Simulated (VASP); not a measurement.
# Mg2Si (Fm-3m) in VASP: a series of runs

The runs below take Mg2Si through electric field gradients, with PBE.

All numbers are computed with VASP 6.6.1; they aren't measurements. Logs are shortened: lines on timing, memory, paths and dates and some standing lists are left out, and cuts for length are marked.

### Step 1. The cell of the first run

It takes space group Fm-3m (No. 225, cubic). The conventional cell has a = 6.304 Å, b = 6.304 Å, c = 6.304 Å, α = 90.00°, β = 90.00°, γ = 90.00°. Mg (site symmetry -43m) has 4 Si at 2.73 Å and 6 Mg at 3.15 Å within 3.6 Å. Si (site symmetry m-3m) has 8 Mg at 2.73 Å within 3.6 Å.

### Step 2. Electric field gradients, PBE (20.87 Å³/atom)

The input, INCAR:

```
SYSTEM = Mg2Si
PREC = Accurate ; ENCUT = 520
EDIFF = 1E-8 ; ISMEAR = -1
SIGMA = 0.05 ; LREAL = .FALSE.
LASPH = .TRUE. ; NELM = 120
ALGO = Normal ; ISIF = 2
LWAVE = .FALSE. ; LCHARG = .FALSE.
GGA = PE ; LEFG = .TRUE.
NBANDS = 11 ; GGA_COMPAT = .FALSE.
```

The input, KPOINTS:

```
Automatic mesh
0
G
  9 9 9
  0 0 0
```

The input, POSCAR:

```
Mg2Si
1.0
    0.0000000000      3.1518190310      3.1518190310
    3.1518190310      0.0000000000      3.1518190310
    3.1518190310      3.1518190310      0.0000000000
Mg Si
2 1
Direct
    0.2500000000      0.2500000000      0.2500000000
    0.7500000000      0.7500000000      0.7500000000
    0.0000000000      0.0000000000      0.0000000000
```

Potentials or basis: VASP PAW PBE potentials, release 64 (Mg, Si).

Started as:

```sh
> cat potpaw_PBE.64/Mg/POTCAR potpaw_PBE.64/Si/POTCAR > POTCAR
> mpirun -np 1 vasp_std > vasp.out
```

OUTCAR:

```text
SYSTEM = Mg2Si
   PREC = Accurate
   ENCUT = 520
   EDIFF = 1E-8
   ISMEAR = -1
   LREAL = .FALSE.
   LASPH = .TRUE.
   NELM = 120
   ISIF = 2
   GGA = PE

 ion  position               nearest neighbor table
   1  0.250  0.250  0.250-   3 2.73   3 2.73   3 2.73   3 2.73   2 3.15   2 3.15   2 3.15   2 3.15
                             2 3.15   2 3.15
   2  0.750  0.750  0.750-   3 2.73   3 2.73   3 2.73   3 2.73   1 3.15   1 3.15   1 3.15   1 3.15
                             1 3.15   1 3.15
   3  0.000  0.000  0.000-   2 2.73   1 2.73   2 2.73   1 2.73   2 2.73   2 2.73   1 2.73   1 2.73

  LATTYP: Found a face centered cubic cell.
 ALAT       =     6.3036380620

  Lattice vectors:

 A1 = (   0.0000000000,   3.1518190310,   3.1518190310)
 A2 = (   3.1518190310,   0.0000000000,   3.1518190310)
 A3 = (   3.1518190310,   3.1518190310,   0.0000000000)

Analysis of symmetry for initial positions (statically):
=====================================================================
 Subroutine PRICEL returns:
 Original cell was already a primitive cell.

 Routine SETGRP: Setting up the symmetry group for a
 face centered cubic supercell.

 Subroutine GETGRP returns: Found 48 space group operations
 (whereof 48 operations were pure point group operations)
 out of a pool of 48 trial point group operations.

The static configuration has the point symmetry O_h .

Analysis of symmetry for dynamics (positions and initial velocities):
=====================================================================
 Subroutine PRICEL returns:
 Original cell was already a primitive cell.

 Routine SETGRP: Setting up the symmetry group for a
 face centered cubic supercell.

 Subroutine GETGRP returns: Found 48 space group operations
 (whereof 48 operations were pure point group operations)
 out of a pool of 48 trial point group operations.

The dynamic configuration has the point symmetry O_h .

 Subroutine INISYM returns: Found 48 space group operations
 (whereof 48 operations are pure point group operations),
 and found     1 'primitive' translations

----------------------------------------------------------------------------------------

                                     Primitive cell

  volume of cell :      62.6201

  direct lattice vectors                    reciprocal lattice vectors
     0.000000000  3.151819031  3.151819031    -0.158638550  0.158638550  0.158638550
     3.151819031  0.000000000  3.151819031     0.158638550 -0.158638550  0.158638550
     3.151819031  3.151819031  0.000000000     0.158638550  0.158638550 -0.158638550

  length of vectors
     4.457345220  4.457345220  4.457345220     0.274770028  0.274770028  0.274770028

  position of ions in fractional coordinates (direct lattice)
     0.250000000  0.250000000  0.250000000
     0.750000000  0.750000000  0.750000000
     0.000000000  0.000000000  0.000000000

  ion indices of the primitive-cell ions
   primitive index   ion index
                 1           1
                 2           2
                 3           3

----------------------------------------------------------------------------------------

 KPOINTS: Automatic mesh

Automatic generation of k-mesh.
 Grid dimensions read from file:
 generate k-points for:    9    9    9

 Generating k-lattice:

  Cartesian coordinates                     Fractional coordinates (reciprocal lattice)
    -0.017626506  0.017626506  0.017626506     0.111111111  0.000000000  0.000000000
     0.017626506 -0.017626506  0.017626506     0.000000000  0.111111111  0.000000000
     0.017626506  0.017626506 -0.017626506     0.000000000  0.000000000  0.111111111

  Length of vectors
     0.030530003  0.030530003  0.030530003

  Shift w.r.t. Gamma in fractional coordinates (k-lattice)
     0.000000000  0.000000000  0.000000000

 Subroutine IBZKPT returns following result:
 ===========================================

[... 41 lines left out ...]
   ISPIN  =      1    spin polarized calculation?
   LNONCOLLINEAR =      F non collinear calculations
   LSORBIT =      F    spin-orbit coupling
   LASPH  =      T    aspherical Exc in radial PAW
   ENCUT  =  520.0 eV  38.22 Ry    6.18 a.u.   8.29  8.29  8.29*2*pi/ulx,y,z
   NELM   =    120;   NELMIN=  2; NELMDL= -5     # of ELM steps
   EDIFF  = 0.1E-07   stopping-criterion for ELM
   LREAL  =      F    real-space projection
   EDIFFG = 0.1E-06   stopping-criterion for IOM
   NSW    =      0    number of steps for IOM
   IBRION =     -1    ionic relax: 0-MD 1-quasi-New 2-CG
   NFREE  =      0    steps in history (QN), initial steepest desc. (CG)
   ISIF   =      2    stress and relaxation
   ISYM   =      2    0-nonsym 1-usesym 2-fastsym
   POTIM  = 0.5000    time-step for ionic-motion
   TEBEG  =    0.0;   TEEND  =   0.0 temperature during run
   PSTRESS=    0.0 pullay stress
   NELECT =       8.0000    total number of electrons
   NUPDOWN=      -1.0000    fix difference up-down
   EMIN   =  10.00;   EMAX   =-10.00  energy-range for DOS
   EFERMI =   0.00;   METHOD = LEGACY
   ISMEAR =    -1;   SIGMA  =   0.05  broadening in eV -4-tet -1-fermi 0-gaus
   EFERMI_NEDOS =   21; number of points for ismear=-14 and -15
   IALGO  =     38    algorithm
   IMIX   =      4    mixing-type and parameters
     AMIX     =   0.40;   BMIX     =  1.00
     AMIX_MAG =   1.60;   BMIX_MAG =  1.00
  volume/ion in A,a.u.               =      20.87       140.86
  Fermi-wavevector in a.u.,A,eV,Ry     =   0.824518  1.558113  9.249651  0.679830
  Thomas-Fermi vector in A             =   1.936217
   LORBIT       =      0    0 simple, 1 ext, 2 COOP (PROOUT), +10 PAW based schemes
   GGA     = PE    functional components
   LHFCALC =     F    Hartree Fock is set to
   AEXX    =    0.0000 exact exchange contribution
   IVDW    =     0    specifies the selected vdW correction
   LEPSILON=     F    determine dielectric tensor
   LRPA    =     F    only Hartree local field effects (RPA)
 non-spin polarized calculation
  energy-cutoff  :      520.00
  volume of cell :       62.62
 maximum number of plane-waves:      1707
 NGX is ok and might be reduce to    36

 number of electron       8.0000000 magnetization

 Free energy of the ion-electron system (eV)
  ---------------------------------------------------
  ext. energy  EPLUGINS =         0.00000000
  ---------------------------------------------------
  free energy    TOTEN  =        -8.90840234 eV

  energy without entropy =       -8.90779332  energy(sigma->0) =       -8.90809783

 E-fermi :   3.8617     XC(G=0):  -8.8654

 val. band max:        3.7346561623   @ k =   0.0000   0.0000   0.0000
 cond. band min:       3.9964060277   @ k =   0.4444   0.4444   0.0000
 fundamental gap:      0.2617498655
 Fermi energy:         3.8617268710

 k-point     1 :       0.0000    0.0000    0.0000
  band No.  band energies     occupation
      1      -5.4738      2.00000
      2       3.7347      1.85399
      3       3.7347      1.85399
      4       3.7347      1.85399
      5       5.7452      0.00000
      6       6.3357      0.00000
      7       6.3357      0.00000
      8       6.3357      0.00000
      9       9.4036      0.00000
     10       9.4036      0.00000
     11      10.4388      0.00000
[... 309 lines left out ...]
 k-point    24 :       0.4444    0.4444    0.0000
  band No.  band energies     occupation
      1      -3.5606      2.00000
      2      -0.5843      2.00000
      3       1.7983      2.00000
      4       1.7983      2.00000
      5       3.9964      0.12671
      6       4.2235      0.00144
      7      11.1846      0.00000
      8      11.1846      0.00000
      9      12.2992      0.00000
     10      12.4248      0.00000
     11      12.8753      0.00000

 [... further k-points ...]

------------------------ aborting loop because EDIFF is reached ----------------------------------------

  FORCE on cell =-STRESS in cart. coord.  units (eV):
  Direction    XX          YY          ZZ          XY          YZ          ZX
  --------------------------------------------------------------------------------------
  -------------------------------------------------------------------------------------
  Total        0.5981483      0.5981483      0.5981483      0.0000000      0.0000000      0.0000000
  in kB       15.3040249     15.3040249     15.3040249      0.0000000      0.0000000      0.0000000
  external PRESSURE =      15.3040249 kB  Pullay stress =       0.0000000 kB

 VOLUME and BASIS-vectors are now :
 -----------------------------------------------------------------------------
  energy-cutoff  :      520.00
  volume of cell :       62.62
      direct lattice vectors                 reciprocal lattice vectors
     0.000000000  3.151819031  3.151819031    -0.158638550  0.158638550  0.158638550
     3.151819031  0.000000000  3.151819031     0.158638550 -0.158638550  0.158638550
     3.151819031  3.151819031  0.000000000     0.158638550  0.158638550 -0.158638550

 POSITION                                       TOTAL-FORCE (eV/Angst)
 -----------------------------------------------------------------------------------
      1.57591      1.57591      1.57591         0.000000      0.000000      0.000000
      4.72773      4.72773      4.72773        -0.000000     -0.000000     -0.000000
      0.00000      0.00000      0.00000        -0.000000     -0.000000      0.000000
 -----------------------------------------------------------------------------------
    total drift:                               -0.000000     -0.000000     -0.000000

  FREE ENERGIE OF THE ION-ELECTRON SYSTEM (eV)
  ---------------------------------------------------
  free  energy   TOTEN  =        -8.9084023395 eV

  energy  without entropy=       -8.9077933244  energy(sigma->0) =       -8.90809783

 Electric field gradients (V/A^2)
---------------------------------------------------------------------
 ion       V_xx      V_yy      V_zz      V_xy      V_xz      V_yz
---------------------------------------------------------------------
   1      -0.000    -0.000     0.000    -0.000    -0.000    -0.000
   2      -0.000    -0.000     0.000    -0.000    -0.000    -0.000
   3      -0.000     0.000     0.000     0.000     0.000     0.000
---------------------------------------------------------------------

 Electric field gradients after diagonalization (V/A^2)
 (convention: |V_zz| > |V_xx| > |V_yy|)
----------------------------------------------------------------------
 ion       V_xx      V_yy      V_zz     asymmetry (V_yy - V_xx)/ V_zz
----------------------------------------------------------------------
   1       0.000     0.000    -0.000       0.000
   2       0.000     0.000    -0.000       0.000
   3      -0.000    -0.000     0.000       0.000
----------------------------------------------------------------------

           NMR quadrupolar parameters

 Cq : quadrupolar parameter    Cq=e*Q*V_zz/h
 eta: asymmetry parameters     (V_yy - V_xx)/ V_zz
 Q  : nuclear electric quadrupole moment in mb (millibarn)
----------------------------------------------------------------------
 ion       Cq(MHz)       eta       Q (mb)
----------------------------------------------------------------------
   1      -0.000       0.000       1.000
   2      -0.000       0.000       1.000
   3       0.000       0.000       1.000
----------------------------------------------------------------------
```

Run time: 20 s. Hardware: 1 thread of Intel Xeon Platinum 8375C at 2.90GHz (Ice Lake), shared host; peak memory 0.21 GiB.

Results:

```
Free energy                             : -8.9084 eV
Pressure                                : 1.5 GPa
Band gap on the k mesh                  : 0.26 eV (least direct gap 2.01 eV)
Largest electric field gradient by atom : under 0.05 V/Å² on every atom
```

Caveat: semilocal functionals underestimate gaps, and a narrow one can read as zero; an odd mesh through Γ misses points on the zone boundary, where band edges can lie.

### Step 3. Electric field gradients, PBE (20.87 Å³/atom)

The input, INCAR:

```
PREC = Accurate
ENCUT = 520
EDIFF = 1E-8
ISMEAR = -1
SIGMA = 0.05
LREAL = F
LASPH = T
NELM = 120
ALGO = Normal
ISIF = 2
LWAVE = F
LCHARG = F
GGA = PE
LEFG = T
NBANDS = 11
GGA_COMPAT = F
```

The input, KPOINTS:

```
Automatic mesh
0
Gamma
  9 9 9
```

POSCAR is that of step 2.

Potentials or basis: VASP PAW PBE potentials, release 64 (Mg, Si).

Started as:

```sh
> cat potpaw_PBE.64/Mg/POTCAR potpaw_PBE.64/Si/POTCAR > POTCAR
> mpirun -np 1 vasp_std > vasp.out
```

OUTCAR:

```text
PREC = Accurate
   ENCUT = 520
   EDIFF = 1E-8
   ISMEAR = -1
   LREAL = F
   LASPH = T
   NELM = 120
   ISIF = 2
   GGA = PE

 ion  position               nearest neighbor table
   1  0.250  0.250  0.250-   3 2.73   3 2.73   3 2.73   3 2.73   2 3.15   2 3.15   2 3.15   2 3.15
                             2 3.15   2 3.15
   2  0.750  0.750  0.750-   3 2.73   3 2.73   3 2.73   3 2.73   1 3.15   1 3.15   1 3.15   1 3.15
                             1 3.15   1 3.15
   3  0.000  0.000  0.000-   2 2.73   1 2.73   2 2.73   1 2.73   2 2.73   2 2.73   1 2.73   1 2.73

  LATTYP: Found a face centered cubic cell.
 ALAT       =     6.3036380620

  Lattice vectors:

[... 559 lines left out ...]
---------------------------------------------------------------------
 ion       V_xx      V_yy      V_zz      V_xy      V_xz      V_yz
---------------------------------------------------------------------
   1      -0.000    -0.000     0.000    -0.000    -0.000    -0.000
   2      -0.000    -0.000     0.000    -0.000    -0.000    -0.000
   3      -0.000     0.000     0.000     0.000     0.000     0.000
---------------------------------------------------------------------

 Electric field gradients after diagonalization (V/A^2)
 (convention: |V_zz| > |V_xx| > |V_yy|)
----------------------------------------------------------------------
 ion       V_xx      V_yy      V_zz     asymmetry (V_yy - V_xx)/ V_zz
----------------------------------------------------------------------
   1       0.000     0.000    -0.000       0.000
   2       0.000     0.000    -0.000       0.000
   3      -0.000    -0.000     0.000       0.000
----------------------------------------------------------------------

           NMR quadrupolar parameters

 Cq : quadrupolar parameter    Cq=e*Q*V_zz/h
 eta: asymmetry parameters     (V_yy - V_xx)/ V_zz
 Q  : nuclear electric quadrupole moment in mb (millibarn)
----------------------------------------------------------------------
 ion       Cq(MHz)       eta       Q (mb)
----------------------------------------------------------------------
   1      -0.000       0.000       1.000
   2      -0.000       0.000       1.000
   3       0.000       0.000       1.000
----------------------------------------------------------------------
```

OSZICAR:

```text
N       E                     dE             d eps       ncg     rms          rms(c)
DAV:   1     0.429386549621E+01    0.42939E+01   -0.27173E+03   770   0.528E+02
DAV:   2    -0.896566310986E+01   -0.13260E+02   -0.12566E+02   982   0.653E+01
DAV:   3    -0.945950509717E+01   -0.49384E+00   -0.49180E+00   958   0.104E+01
DAV:   4    -0.946339124079E+01   -0.38861E-02   -0.38857E-02   911   0.115E+00
DAV:   5    -0.946343509874E+01   -0.43858E-04   -0.43857E-04   968   0.119E-01    0.355E+00
DAV:   6    -0.897620096158E+01    0.48723E+00   -0.99041E-01   878   0.335E+00    0.196E+00
DAV:   7    -0.890851913221E+01    0.67682E-01   -0.36494E-01   904   0.219E+00    0.938E-01
DAV:   8    -0.890850709059E+01    0.12042E-04   -0.13904E-02   863   0.599E-01    0.257E-01
DAV:   9    -0.890834009907E+01    0.16699E-03   -0.59401E-04   875   0.108E-01    0.133E-01
DAV:  10    -0.890841184241E+01   -0.71743E-04   -0.19605E-04   872   0.617E-02    0.518E-02
DAV:  11    -0.890840333861E+01    0.85038E-05   -0.16975E-05   869   0.159E-02    0.216E-02
DAV:  12    -0.890840231298E+01    0.10256E-05   -0.89928E-06   845   0.118E-02    0.361E-03
DAV:  13    -0.890840233293E+01   -0.19942E-07   -0.21168E-07   893   0.263E-03    0.300E-03
DAV:  14    -0.890840233949E+01   -0.65656E-08   -0.98578E-09   834   0.505E-04
   1 F= -.89084023E+01 E0= -.89080978E+01  d E =-.609015E-03
```

Wall time 19 s (1 thread of Intel Xeon Platinum 8375C at 2.90GHz (Ice Lake), shared host); peak memory 0.2 GiB.

What came out:

- Free energy: -8.9084 eV
- Pressure: 1.5 GPa
- Band gap on the k mesh: 0.26 eV (least direct gap 2.01 eV)
- Largest electric field gradient by atom: under 0.05 V/Å² on every atom

Caveat: semilocal functionals underestimate gaps, and a narrow one can read as zero; an odd mesh through Γ misses points on the zone boundary, where band edges can lie.

(Continued in part 2 of 2.)
